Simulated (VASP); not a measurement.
Li2V3O8 (a cell with a defect): single point with PBE

System: Li2V3O8 (a cell with a defect).

```
V O Li
1.0
    -0.05669    3.94499    3.95298
     4.11965   -0.08239    3.97868
     4.16248    4.01352   -0.12522
V O Li
3 8 2
Cartesian
  4.1501 1.9545 1.9480
  6.1581 5.9184 3.8154
  2.0482 3.9612 1.9185
  2.1416 2.0570 2.0544
  6.0827 4.0298 3.9685
  4.0853 3.8434 1.9500
  4.2049 5.8370 3.9972
  2.1269 3.8822 3.8724
  6.0656 5.8259 5.7372
  4.0336 2.0061 3.8134
  4.1403 4.0612 5.8045
  1.0281 0.9642 1.0005
  7.1772 6.8688 6.8019
```

* Program: VASP 6.6.1
* Task: single point
* Functional: PBE
* Potentials or basis: VASP PAW PBE potentials, release 64 (V_sv, O, Li_sv)
* Cutoff: 520 eV
* k mesh: 4 × 4 × 4, shifted
* Occupations: fermi-dirac, width 0.0349 eV
* Spin: collinear spin, zero start
* Starting moments: [0.0, 0.0, 0.0, 0.0, 0.0, 0.0, 0.0, 0.0, 0.0, 0.0, 0.0, 0.0, 0.0] μB

| Item | Value |
| --- | --- |
| Largest force | 2.524 eV/Å |
| Net moment | 0.00 μB per cell |
| Valence electrons inside the program's atomic spheres | V 11.56, 11.44, 11.39; O 5.07, 4.98, 4.96, 4.97, 4.95, 5.06 (each value once); Li 2.09, 2.08 |

Forces on the atoms (eV/Å):
```
V    0.305  0.246  0.524
V   -0.554  0.037  0.439
V    0.316  0.536  0.464
O   -0.097 -0.081 -0.446
O    1.109  0.758  0.885
O   -2.051 -0.634 -0.683
O    1.550  1.198 -0.101
O   -0.953 -1.334 -1.920
O    0.068 -0.004  0.590
O   -1.341 -0.895 -0.759
O    1.607  0.015  0.994
Li  -0.350 -0.076 -0.224
Li   0.389  0.233  0.236
```

Levels at points of the mesh, in eV from the Fermi level:
Spin up:
| k point | band 43 | band 44 | band 45 | band 46 | band 47 | band 48 | band 49 | band 50 |
| --- | --- | --- | --- | --- | --- | --- | --- | --- |
| (0.12, 0.00, 0.00) | -1.64 | -1.39 | -1.22 | -1.08 | -0.30 | -0.25 | 0.52 | 0.60 |
Spin down:
| k point | band 42 | band 43 | band 44 | band 45 | band 46 | band 47 | band 48 | band 49 | band 50 | band 51 |
| --- | --- | --- | --- | --- | --- | --- | --- | --- | --- | --- |
| (0.12, 0.00, 0.00) | -2.20 | -1.64 | -1.39 | -1.22 | -1.08 | -0.30 | -0.25 | 0.52 | 0.60 | 0.63 |

Run time: 25 min on 1 thread of Intel(R) Xeon(R) Platinum 8259CL CPU @ 2.50GHz (Skylake/Cascade Lake), on a shared host, peak memory 0.6 GiB.

Caveat: no moment was typed at the start, so none could form; semilocal functionals often make such compounds metallic where correlation or magnetic order opens a gap, which also shifts bond lengths. With open d or f shells a metallic result of PBE can be an artefact of self-interaction; +U or a hybrid may open a gap.
